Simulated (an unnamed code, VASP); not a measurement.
## CuNiAu in VASP and in the unnamed code

```
CELL_PARAMETERS angstrom
2.74582 0.00000 0.00000
-1.37291 2.37795 0.00000
0.00000 0.00000 6.34098
ATOMIC_POSITIONS crystal
Cu 0.00000 0.00000 0.35092
Ni 0.66667 0.33333 0.65122
Au 0.33333 0.66667 0.99786
```

Alike in both runs: task single point; functional PBE; dispersion D3(BJ); k mesh 3 × 3 × 1; occupations gaussian, width 0.1 eV; no spin polarisation.

```csv
,VASP,unnamed code
version,VASP 6.6.1,unnamed code
potentials or method,"VASP PAW PBE potentials, release 64 (Cu, Ni, Au), cutoff 600 eV","scalar-relativistic, plane waves, PAW"
valence electrons in the cell,32,56
```

VASP gave:

| Quantity | Value |
| --- | --- |
| gap on the k mesh at the Fermi level (eV) | none |
| pressure (GPa) | -4.9 |
| traceless stress, the component that is largest in VASP (GPa) | -2.21 |
| rms of the force components (eV/Å) | 0.054 |

Question: What did the unnamed code give for the same quantities?

Answer: gap on the k mesh at the Fermi level (eV): none; pressure (GPa): -4.8; traceless stress, the component that is largest in VASP (GPa): -2.20; rms of the force components (eV/Å): 0.056.

Atom by atom the forces differ by 0.016 eV/Å (rms over components). A gap of «none» marks a metal or a gap that the smearing closes. VASP's potentials hold 32 valence electrons a cell and the unnamed code's 56, so a difference there can come from the potentials and not from the codes.

The k mesh is coarse, so the values compare programs but aren't converged. Neither program's run includes spin-orbit coupling.

Run times:

- unnamed code: 1.1 s of wall time on 1 thread (processor not recorded), started by `dft run input.yaml --threads 1 --pin off --max-ram 1331MiB --backend cpu --events-out ev --progress --plain --runs-dir out`.

Each time is that of a single run on a host shared with other jobs, which can slow it. A time includes anything else that the run computed. The unnamed code was a development build. These times show the scale of the cost.
